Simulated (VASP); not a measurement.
## N: relaxation of shape and atoms at fixed volume with PBE+D3(BJ)

N:

```xyz
4
Lattice="3.7197 0.0000 0.0000 -1.8598 3.2213 0.0000 0.0000 0.0000 7.3663" Properties=species:S:1:pos:R:3 pbc="T T T"
N     0.0000    2.1475    2.3868
N     0.0000    2.1475    1.2963
N     1.8598    1.0738    6.0700
N     1.8598    1.0738    4.9794
```

| Property | Result |
| --- | --- |
| Program | VASP 6.6.1 |
| Task | relaxation of shape and atoms at fixed volume |
| Functional | PBE |
| Dispersion | D3(BJ) |
| Potentials or basis | VASP PAW PBE potentials, release 64 (N) |
| Cutoff | 600 eV |
| k mesh | 9 × 9 × 4 |
| Occupations | gaussian, width 0.02 eV |
| Spin | no spin polarisation |
| Dipole correction | no |
| Further INCAR settings | ALGO = Normal; EDIFF = 1e-07; IBRION = 2; EDIFFG = -0.01; NSW = 50; ISIF = 4 |

| Property | Result |
| --- | --- |
| Pressure after relaxing | 0.0 GPa |
| Band gap on the k mesh | 6.86 eV (least direct gap 6.98 eV) |
| Dispersion energy per atom | -0.056 eV |

Final structure:
```
N
1.0
     3.71842    0.00000    0.00000
    -1.85921    3.22025    0.00000
     0.00000    0.00000    7.37116
N
4
Direct
  0.33333 0.66667 0.32547
  0.33333 0.66667 0.17453
  0.66667 0.33333 0.82547
  0.66667 0.33333 0.67453
```

Levels at points of the mesh, in eV from the valence-band top:
```csv
k point,band 7,band 8,band 9,band 10,band 11,band 12,band 13,band 14
"(0.00, 0.00, 0.00)",-1.46,-1.46,-1.25,0.00,7.96,7.96,8.29,8.29
"(0.00, 0.00, 0.50)",-1.49,-1.49,-0.56,-0.56,8.12,8.12,8.12,8.12
```

It took 7.4 min on 1 thread of Intel Xeon 8259CL (shared host), peak memory 0.24 GiB.

Caveat: the standard files for N, O and F lose accuracy on very short bonds. A k mesh can miss the band edges.
